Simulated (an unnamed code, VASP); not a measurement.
## One calculation of GaSb3, two programs

INCAR

```
  PREC = Accurate
  ENCUT = 520
  EDIFF = 1E-7
  ISMEAR = 0
  SIGMA = 0.15
  LREAL = F
  LASPH = T
  NELM = 60
  ALGO = Normal
  ISIF = 2
  LWAVE = F
  LCHARG = F
  GGA = PE
  IVDW = 12
  NBANDS = 22
```

The input KPOINTS:

```
Automatic mesh
0
Gamma
  10 10 10
```

POSCAR

```
GaSb3
1.0
    0.0000000000      3.5022027149      3.6481278280
    3.5022027149      0.0000000000      3.6481278280
    3.5022027149      3.5022027149      0.0000000000
Ga Sb
1 3
Direct
    0.0000000000      0.0000000000      0.0000000000
    0.2500000000      0.2500000000      0.2500000000
    0.7500000000      0.7500000000      0.7500000000
    0.5000000000      0.5000000000      0.5000000000
```

Input for the unnamed code:

```yaml
crystal:
  lattice:
    - [0.0, 3.5022027149, 3.648127828]
    - [3.5022027149, 0.0, 3.648127828]
    - [3.5022027149, 3.5022027149, 0.0]
  atoms:
    - { symbol: Ga, position: [0.0, 0.0, 0.0] }
    - { symbol: Sb, position: [0.25, 0.25, 0.25] }
    - { symbol: Sb, position: [0.75, 0.75, 0.75] }
    - { symbol: Sb, position: [0.5, 0.5, 0.5] }
basis:
  ecutwfc: 420
kpoints:
  mp_grid: { grid: [10, 10, 10] }
hamiltonian:
  xc: pbe
  pseudopotentials: { kind: paw, paw: { folder: soft_1 } }
  dispersion: d3bj
scf:
  occupations: { method: gaussian, width: 0.15 }
output:
  forces: true
  stress: true
  eigenvalues: true
```

Change from the starting cell: mode 4 frozen in at +0.000 Å, equal normal strain along x and y -0.0400.

Alike in both runs: task single point; functional PBE; dispersion D3(BJ); k mesh 10 × 10 × 10; occupations gaussian, width 0.15 eV; no spin polarisation.

|  | VASP | unnamed code |
| --- | --- | --- |
| version | VASP 6.6.1 | unnamed code |
| potentials or method | VASP PAW PBE potentials, release 64 (Ga_d, Sb) | scalar-relativistic, plane waves, PAW |
| plane-wave cutoff (eV) | 520 | 420 |
| valence electrons in the cell | 28 | 58 |

```csv
,VASP,unnamed code,unnamed code less VASP
gap on the k mesh at the Fermi level (eV),none,none,-
pressure (GPa),6.2,6.3,+0.03
"traceless stress, the component that is largest in VASP (GPa)",-1.64,-1.64,+0.001
```

A gap of «none» marks a metal or a gap that the smearing closes. VASP's potentials hold 28 valence electrons a cell and the unnamed code's 58, so a difference there can come from the potentials and not from the codes.

Spin-orbit coupling is off throughout.

Time and hardware:

- unnamed code: 18 s of wall time on 2 threads of an Arm Neoverse N1, started by `dft run input.yaml --threads 2 --pin off --max-ram 4096MiB --backend cpu --events-out ev --progress --plain --runs-dir out`.

Each time is that of a single run on a host shared with other jobs, which can slow it. A run may also have computed things that aren't shown. The unnamed code was a development build.
